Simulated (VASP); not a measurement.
# S (I4_1/amd) in VASP: a series of runs

S is run at these levels: PBE; tasks: relaxation of cell and atoms.

All numbers are computed with VASP 6.6.1; they aren't measurements. Logs are shortened: lines on timing, memory, paths and dates and some standing lists are left out, and cuts for length are marked.

### 1 The cell of the first run

Symmetry: I4_1/amd, No. 141, tetragonal system. The conventional cell has a = 4.872 Å, b = 4.872 Å, c = 2.679 Å, α = 90.00°, β = 90.00°, γ = 90.00°. S (site symmetry -4m2) has 10 S at 2.53 to 3.16 Å within 3.3 Å.

### 2 Relaxation of cell and atoms, PBE, target pressure 2.3 GPa, at which the enthalpy is minimised

INCAR

```
SYSTEM = S
ALGO = Normal ; EDIFF = 1E-6
EDIFFG = -0.005 ; ENCUT = 600
GGA = PE ; IBRION = 2
ISIF = 3 ; ISMEAR = -1
LASPH = .TRUE. ; LCHARG = .FALSE.
LREAL = .FALSE. ; LWAVE = .FALSE.
NELM = 80 ; NSW = 60
PREC = Accurate ; PSTRESS = 23.0
SIGMA = 0.08
```

KPOINTS

```
k-points
0
G
  16 16 16
  0 0 0
```

POSCAR

```
S
1.0
   -2.4357941902      2.4357941902      1.3396868046
    2.4357941902     -2.4357941902      1.3396868046
    2.4357941902      2.4357941902     -1.3396868046
S
2
Direct
   -0.3750000000     -0.1250000000     -0.2500000000
    0.3750000000      0.1250000000      0.2500000000
```

Potentials or basis: VASP PAW PBE potentials, release 64 (S).

Launch:

```
$ cat potpaw_PBE.64/S/POTCAR > POTCAR
$ mpirun -np 1 vasp_std > vasp.out
```

OUTCAR:

```text
SYSTEM = S
   EDIFF = 1E-6
   EDIFFG = -0.005
   ENCUT = 600
   GGA = PE
   IBRION = 2
   ISIF = 3
   ISMEAR = -1
   LASPH = .TRUE.
   LREAL = .FALSE.
   NELM = 80
   NSW = 60
   PREC = Accurate
   PSTRESS = 23.0

 ion  position               nearest neighbor table
   1  0.625  0.875  0.750-   2 2.53   2 2.53   2 2.53   2 2.53
   2  0.375  0.125  0.250-   1 2.53   1 2.53   1 2.53   1 2.53

  LATTYP: Found a body centered tetragonal cell.
 ALAT       =     4.8715883804
 C/A-ratio  =     0.5500000000

  Lattice vectors:

 A1 = (  -2.4357941902,   2.4357941902,   1.3396868046)
 A2 = (   2.4357941902,  -2.4357941902,   1.3396868046)
 A3 = (   2.4357941902,   2.4357941902,  -1.3396868046)

Analysis of symmetry for initial positions (statically):
=====================================================================
 Subroutine PRICEL returns:
 Original cell was already a primitive cell.

 Routine SETGRP: Setting up the symmetry group for a
 body centered tetragonal supercell.

 Subroutine GETGRP returns: Found 16 space group operations
 (whereof  4 operations were pure point group operations)
 out of a pool of 16 trial point group operations.

The static configuration has the point symmetry C_2h.
 The point group associated with its full space group is D_4h.

Analysis of symmetry for dynamics (positions and initial velocities):
=====================================================================
 Subroutine PRICEL returns:
 Original cell was already a primitive cell.

 Routine SETGRP: Setting up the symmetry group for a
 body centered tetragonal supercell.

 Subroutine GETGRP returns: Found 16 space group operations
 (whereof  4 operations were pure point group operations)
 out of a pool of 16 trial point group operations.

The dynamic configuration has the point symmetry C_2h.
 The point group associated with its full space group is D_4h.

 Subroutine INISYM returns: Found 16 space group operations
 (whereof  4 operations are pure point group operations),
 and found     1 'primitive' translations

----------------------------------------------------------------------------------------

                                     Primitive cell

  volume of cell :      31.7939

  direct lattice vectors                    reciprocal lattice vectors
    -2.435794190  2.435794190  1.339686805     0.000000000  0.205271858  0.373221561
     2.435794190 -2.435794190  1.339686805     0.205271858  0.000000000  0.373221561
     2.435794190  2.435794190 -1.339686805     0.205271858  0.205271858  0.000000000

  length of vectors
     3.696071889  3.696071889  3.696071889     0.425947026  0.425947026  0.290298246

  position of ions in fractional coordinates (direct lattice)
     0.625000000  0.875000000  0.750000000
     0.375000000  0.125000000  0.250000000

  ion indices of the primitive-cell ions
   primitive index   ion index
                 1           1
                 2           2

----------------------------------------------------------------------------------------

 KPOINTS: k-points

Automatic generation of k-mesh.
 Grid dimensions read from file:
 generate k-points for:   16   16   16

 Generating k-lattice:

  Cartesian coordinates                     Fractional coordinates (reciprocal lattice)
     0.000000000  0.012829491  0.023326348     0.062500000  0.000000000  0.000000000
     0.012829491  0.000000000  0.023326348     0.000000000  0.062500000  0.000000000
     0.012829491  0.012829491  0.000000000     0.000000000  0.000000000  0.062500000

  Length of vectors
     0.026621689  0.026621689  0.018143640

  Shift w.r.t. Gamma in fractional coordinates (k-lattice)
     0.000000000  0.000000000  0.000000000

 Subroutine IBZKPT returns following result:
 ===========================================

 Found    349 irreducible k-points:

 Following reciprocal coordinates:
            Coordinates               Weight
  0.000000  0.000000  0.000000      1.000000
  0.062500 -0.000000  0.000000      8.000000
  0.125000 -0.000000  0.000000      8.000000
  0.187500 -0.000000  0.000000      8.000000
  0.250000 -0.000000  0.000000      8.000000
  0.312500  0.000000  0.000000      8.000000
[... 16 lines left out ...]
 -0.125000  0.062500 -0.000000     16.000000
 -0.062500  0.062500  0.000000      4.000000
 [... further k-points ...]
   k-points           NKPTS =    349   k-points in BZ     NKDIM =    349   number of bands    NBANDS=     10
   number of dos      NEDOS =    301   number of ions     NIONS =      2
   total plane-waves  NPLWV =  27000
   dimension x,y,z NGX =    30 NGY =   30 NGZ =   30
   dimension x,y,z NGXF=    60 NGYF=   60 NGZF=   60
   ions per type =               2
   NGX,Y,Z   is equivalent  to a cutoff of  13.49, 13.49, 13.49 a.u.
   NGXF,Y,Z  is equivalent  to a cutoff of  26.99, 26.99, 26.99 a.u.
 SYSTEM =  S
   PREC   = accura    normal or accurate (medium, high low for compatibility)
   ISTART =      0    job   : 0-new  1-cont  2-samecut
   ICHARG =      2    charge: 1-file 2-atom 10-const
   ISPIN  =      1    spin polarized calculation?
   LNONCOLLINEAR =      F non collinear calculations
   LSORBIT =      F    spin-orbit coupling
   LASPH  =      T    aspherical Exc in radial PAW
   ENCUT  =  600.0 eV  44.10 Ry    6.64 a.u.   7.38  7.38  7.38*2*pi/ulx,y,z
   NELM   =     80;   NELMIN=  2; NELMDL= -5     # of ELM steps
   EDIFF  = 0.1E-05   stopping-criterion for ELM
   LREAL  =      F    real-space projection
   EDIFFG = -.5E-02   stopping-criterion for IOM
   NSW    =     60    number of steps for IOM
   IBRION =      2    ionic relax: 0-MD 1-quasi-New 2-CG
   NFREE  =      1    steps in history (QN), initial steepest desc. (CG)
   ISIF   =      3    stress and relaxation
   ISYM   =      2    0-nonsym 1-usesym 2-fastsym
   POTIM  = 0.5000    time-step for ionic-motion
   TEBEG  =    0.0;   TEEND  =   0.0 temperature during run
   PSTRESS=   23.0 pullay stress
   NELECT =      12.0000    total number of electrons
   NUPDOWN=      -1.0000    fix difference up-down
   EMIN   =  10.00;   EMAX   =-10.00  energy-range for DOS
   EFERMI =   0.00;   METHOD = LEGACY
   ISMEAR =    -1;   SIGMA  =   0.08  broadening in eV -4-tet -1-fermi 0-gaus
   EFERMI_NEDOS =   21; number of points for ismear=-14 and -15
   IALGO  =     38    algorithm
   IMIX   =      4    mixing-type and parameters
     AMIX     =   0.40;   BMIX     =  1.00
     AMIX_MAG =   1.60;   BMIX_MAG =  1.00
  volume/ion in A,a.u.               =      15.90       107.28
  Fermi-wavevector in a.u.,A,eV,Ry     =   1.183097  2.235730 19.044333  1.399719
  Thomas-Fermi vector in A             =   2.319338
   LORBIT       =      0    0 simple, 1 ext, 2 COOP (PROOUT), +10 PAW based schemes
   GGA     = PE    functional components
   LHFCALC =     F    Hartree Fock is set to
   AEXX    =    0.0000 exact exchange contribution
   IVDW    =     0    specifies the selected vdW correction
   LEPSILON=     F    determine dielectric tensor
   LRPA    =     F    only Hartree local field effects (RPA)
 conjugate gradient relaxation of ions
 non-spin polarized calculation
  energy-cutoff  :      600.00
  volume of cell :       31.79
 maximum number of plane-waves:      1085
 NGX is ok and might be reduce to    30

--------------------------------------- Ionic step        1  -------------------------------------------

 number of electron      12.0000001 magnetization

 Free energy of the ion-electron system (eV)
  ---------------------------------------------------
  ext. energy  EPLUGINS =         0.00000000
  ---------------------------------------------------
  free energy    TOTEN  =        -6.30692839 eV

  energy without entropy =       -6.27791028  energy(sigma->0) =       -6.29241934

------------------------ aborting loop because EDIFF is reached ----------------------------------------

  FORCE on cell =-STRESS in cart. coord.  units (eV):
  Direction    XX          YY          ZZ          XY          YZ          ZX
  --------------------------------------------------------------------------------------
  -------------------------------------------------------------------------------------
  Total        2.0099574      2.0099574      1.2986599      0.0000000     -0.0000000     -0.0000000
  in kB      101.2868323    101.2868323     65.4427535      0.0000000     -0.0000000     -0.0000000
  external PRESSURE =      66.3388060 kB  Pullay stress =      23.0000000 kB
[... 93 lines left out ...]
  FREE ENERGIE OF THE ION-ELECTRON SYSTEM (eV)
  ---------------------------------------------------
  free  energy   TOTEN  =        -6.3939118270 eV

  energy  without entropy=       -6.3659868672  energy(sigma->0) =       -6.37994935

  enthalpy is  TOTEN    =        -5.9022717893 eV   P V=        0.4916400377

[... ionic steps 4 to 13 ...]

--------------------------------------- Ionic step       14  -------------------------------------------

 number of electron      12.0000000 magnetization

------------------------ aborting loop because EDIFF is reached ----------------------------------------

  FORCE on cell =-STRESS in cart. coord.  units (eV):
  Direction    XX          YY          ZZ          XY          YZ          ZX
  --------------------------------------------------------------------------------------
  -------------------------------------------------------------------------------------
  Total        0.4484649      0.4484649      0.4268012      0.0000000      0.0000000      0.0000000
  in kB       20.4979092     20.4979092     19.5077286      0.0000000      0.0000000      0.0000000
  external PRESSURE =      -2.8321510 kB  Pullay stress =      23.0000000 kB
[... 61 lines left out ...]
  enthalpy is  TOTEN    =        -6.0549443016 eV   P V=        0.5012505335

--------------------------------------- Ionic step       16  -------------------------------------------

 number of electron      11.9999999 magnetization

 Free energy of the ion-electron system (eV)
  ---------------------------------------------------
  ext. energy  EPLUGINS =         0.00000000
  ---------------------------------------------------
  free energy    TOTEN  =        -6.55606548 eV

  energy without entropy =       -6.52960369  energy(sigma->0) =       -6.54283458

 E-fermi :   6.4395     XC(G=0): -10.4857

 val. band max:        6.4245013995   @ k =  -0.1875   0.4375   0.1875
 cond. band min:       6.4425149069   @ k =  -0.3125   0.3125   0.1875
 fundamental gap:      0.0180135074
 Fermi energy:         6.4394831808

 k-point     1 :       0.0000    0.0000    0.0000
  band No.  band energies     occupation
      1     -10.3493      2.00000
      2      -6.6607      2.00000
      3       0.8087      2.00000
      4       0.8087      2.00000
      5       6.4111      1.17554
      6       6.4111      1.17554
      7       9.4063      0.00000
      8      12.5345      0.00000
      9      12.6496      0.00000
     10      13.2048      0.00000
[... 287 lines left out ...]
 k-point    24 :      -0.0625    0.0625    0.0000
  band No.  band energies     occupation
      1     -10.3230      2.00000
      2      -6.7113      2.00000
      3       0.8380      2.00000
      4       0.8404      2.00000
      5       6.2865      1.74245
      6       6.2879      1.73864
      7       9.5244      0.00000
      8      12.5598      0.00000
      9      12.6472      0.00000
     10      13.3621      0.00000

 [... further k-points ...]
[... 5 lines left out ...]
  --------------------------------------------------------------------------------------
  -------------------------------------------------------------------------------------
  Total        0.4960630      0.4960630      0.5032128      0.0000000     -0.0000000      0.0000000
  in kB       22.7681989     22.7681989     23.0963573      0.0000000     -0.0000000      0.0000000
  external PRESSURE =      -0.1224150 kB  Pullay stress =      23.0000000 kB
[... 17 lines left out ...]
  FREE ENERGIE OF THE ION-ELECTRON SYSTEM (eV)
  ---------------------------------------------------
  free  energy   TOTEN  =        -6.5560654772 eV

  energy  without entropy=       -6.5296036917  energy(sigma->0) =       -6.54283458

  enthalpy is  TOTEN    =        -6.0549520850 eV   P V=        0.5011133922

 reached required accuracy - stopping structural energy minimisation
```

Run time: 14 min. Hardware: 1 thread of Intel Xeon Platinum 8488C (Sapphire Rapids), shared host; peak memory 0.26 GiB.

Results:

| Quantity | Value |
| --- | --- |
| Free energy | -6.5561 eV |
| Relaxed volume | 17.45 Å³/atom |
| Relaxed cell | a = 4.048 Å, b = 4.048 Å, c = 4.048 Å, α = 94.71°, β = 94.71°, γ = 146.69° |
| Space group after relaxing (to 0.1 Å) | I4_1/amd (No. 141) |
| Energy change on relaxing (the run minimises the enthalpy) | -124.6 meV/atom |
| Ionic steps | 16 |
| Pressure after relaxing | 2.3 GPa |
| Band gap on the k mesh | zero (bands 6 and 7 overlap by 2.92 eV) |

The path:
```csv
step,energy change (eV),largest force (eV/Å),pressure (GPa),volume (Å³)
1,0.0000,0.0000,8.93,31.79
2,-0.0932,0.0000,0.11,34.92
3,-0.0870,0.0000,1.74,34.25
4,-0.1108,0.0000,1.16,34.37
5,-0.1435,0.0000,0.53,34.52
6,-0.2034,0.0000,0.41,34.73
7,-0.2380,0.0000,4.42,34.75
8,-0.2469,0.0000,1.96,34.81
9,-0.2476,0.0000,2.36,34.80
10,-0.2475,0.0000,2.56,34.80
11,-0.2528,0.0000,1.73,35.19
12,-0.2492,0.0000,2.32,34.91
13,-0.2492,0.0000,2.32,34.91
14,-0.2511,0.0000,2.02,35.05
15,-0.2493,0.0000,2.30,34.92
16,-0.2491,0.0000,2.29,34.91
```

Final structure:
```yaml
crystal:
  lattice:
    - [-2.74237, 2.74237, 1.16040]
    - [2.74237, -2.74237, 1.16040]
    - [2.74237, 2.74237, -1.16040]
  atoms:
    - { symbol: S, position: [0.62500, 0.87500, 0.75000] }
    - { symbol: S, position: [0.37500, 0.12500, 0.25000] }
```

Caveat: the cell is relaxed towards a set pressure, so the run minimises the enthalpy, not the energy.

### 3 Relaxation of cell and atoms, PBE, target pressure 2.3 GPa, at which the enthalpy is minimised

This run uses another cell than the first one, of 17.44 Å³/atom.

INCAR

```
SYSTEM = S
  ALGO = Normal
  EDIFF = 1E-6
  EDIFFG = -0.005
  ENCUT = 600
  GGA = PE
  IBRION = 2
  ISIF = 3
  ISMEAR = -1
  LASPH = .TRUE.
  LCHARG = .FALSE.
  LREAL = .FALSE.
  LWAVE = .FALSE.
  NELM = 100
  NSW = 32
  PREC = Accurate
  PSTRESS = 23.0
  SIGMA = 0.08
```

KPOINTS is that of step 2.

POSCAR

```
S
1.0
   -2.7360185198      2.7360185198      1.1646237315
    2.7360185198     -2.7360185198      1.1646237315
    2.7360185198      2.7360185198     -1.1646237315
S
2
Direct
   -0.3750000000     -0.1250000000     -0.2500000000
    0.3750000000      0.1250000000      0.2500000000
```

Potentials or basis: VASP PAW PBE potentials, release 64 (S).

Launch:

```
$ cat potpaw_PBE.64/S/POTCAR > POTCAR
$ mpirun -np 1 vasp_std > vasp.out
```

It took 2.8 min on 1 thread of Intel Xeon Platinum 8488C (Sapphire Rapids), shared host; peak memory 0.27 GiB.

It converged, with:

* Free energy: -6.5575 eV
* Relaxed volume: 17.45 Å³/atom
* Relaxed cell: a = 4.047 Å, b = 4.047 Å, c = 4.047 Å, α = 94.72°, β = 94.72°, γ = 146.67°
* Space group after relaxing (to 0.1 Å): I4_1/amd (No. 141)
* Energy change on relaxing (the run minimises the enthalpy): -0.3 meV/atom
* Ionic steps: 8
* Pressure after relaxing: 2.3 GPa
* Band gap on the k mesh: zero (bands 6 and 7 overlap by 2.92 eV)

The path:
```tsv
step	energy change (eV)	largest force (eV/Å)	pressure (GPa)	volume (Å³)
1	0.0000	0.0000	2.17	34.87
2	0.0009	0.0000	2.41	34.80
3	0.0008	0.0000	2.41	34.81
4	0.0007	0.0000	2.37	34.82
5	0.0008	0.0000	2.36	34.81
6	0.0008	0.0000	2.37	34.81
7	0.0004	0.0000	2.35	34.84
8	-0.0006	0.0000	2.29	34.90
```

Final structure:
```
CELL_PARAMETERS angstrom
-2.74170 2.74170 1.16083
2.74170 -2.74170 1.16083
2.74170 2.74170 -1.16083
ATOMIC_POSITIONS crystal
S 0.62500 0.87500 0.75000
S 0.37500 0.12500 0.25000
```

Levels at points of the mesh, in eV from the Fermi level:
```csv
k point,band 2,band 3,band 4,band 5,band 6,band 7,band 8,band 9,band 10
"(0.00, 0.00, 0.00)",-13.09,-5.63,-5.63,-0.02,-0.02,2.97,6.08,6.20,6.77
"(0.50, 0.00, 0.00)",-9.75,-7.39,-6.56,-2.56,-0.52,0.31,0.99,6.34,6.48
"(0.50, 0.50, 0.00)",-15.24,-3.70,-3.70,-3.66,-3.66,6.14,6.14,9.01,9.01
"(0.50, 0.50, 0.50)",-14.90,-7.40,-7.40,1.06,1.06,5.95,5.95,9.02,9.02
```

Caveat: the cell is relaxed towards a set pressure, so the run minimises the enthalpy, not the energy.

The gap in the log of VASP goes by the Fermi energy; the results here count the filled bands.